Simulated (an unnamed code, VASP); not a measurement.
## Au in VASP and in the unnamed code

INCAR

```
PREC = Accurate
ENCUT = 520
EDIFF = 1E-6
ISMEAR = -1
SIGMA = 0.1
LREAL = F
LASPH = T
NELM = 80
ALGO = Normal
ISIF = 2
LWAVE = F
LCHARG = F
GGA = CA
NBANDS = 12
```

KPOINTS

```
Automatic mesh
0
Gamma
  13 13 13
```

Contents of POSCAR:

```
Au
1.0
    2.7700343495      0.0000000000      0.0000000000
    0.0000000000      2.7700343495      0.0000000000
    0.0000000000      0.0000000000      2.7700343495
Au
1
Direct
    0.0000000000      0.0000000000      0.0000000000
```

Input for the unnamed code:

```yaml
crystal:
  lattice:
    - [2.7700343495, 0.0, 0.0]
    - [0.0, 2.7700343495, 0.0]
    - [0.0, 0.0, 2.7700343495]
  atoms:
    - { symbol: Au, position: [0.0, 0.0, 0.0] }
hamiltonian:
  xc: lda
  pseudopotentials:
    kind: paw
    paw:
      Au: "pseudopotentials/Au.paw"
basis:
  ecutwfc: 420
  fft_grid_basis: typed
kpoints:
  mp_grid: { grid: [13, 13, 13], shift: [0, 0, 0] }
magnetization:
  spin_polarized: false
scf:
  occupations: { method: fermi_dirac, width: 0.1 }
  lower_state_search: "off"
output:
  stress: true
```

Alike in both runs: task single point; functional LDA; k mesh 13 × 13 × 13; occupations fermi-dirac, width 0.1 eV; no spin polarisation.

|  | VASP | unnamed code |
| --- | --- | --- |
| version | VASP 6.6.1 | unnamed code |
| potentials or method | VASP PAW LDA potentials, release 64 (Au), cutoff 520 eV | plane waves (420 eV) with PAW, scalar-relativistic |
| valence electrons in the cell | 11 | 19 |

VASP gave:

| Item | Value |
| --- | --- |
| pressure (GPa) | -11.8 |

Question: What did the unnamed code give for the same quantities?

Answer: Pressure (GPa): -12.1.

LDA's correlation is that of Perdew and Zunger in VASP and of Perdew and Wang (1992) in the unnamed code. VASP's potentials hold 11 valence electrons a cell and the unnamed code's 19, so a difference there can come from the potentials and not from the codes.

Spin-orbit coupling is off throughout.

Time and hardware:

|  | VASP | unnamed code |
| --- | --- | --- |
| wall time | not given | 0.79 s |
| run on | 1 core | 2 threads |
| processor | AMD EPYC 7R13 (Zen 3) | Arm Neoverse V1 |
| launch command | `mpirun -np 1 vasp_std > vasp.out` | `dft run input.yaml --threads 2 --pin off --max-ram 5120MiB --backend cpu --events-out ev --progress --plain --runs-dir out` |

Each run was timed once on a shared host, so it is rough. A time includes anything else that the run computed. The unnamed code was a development build. These times show the scale of the cost.
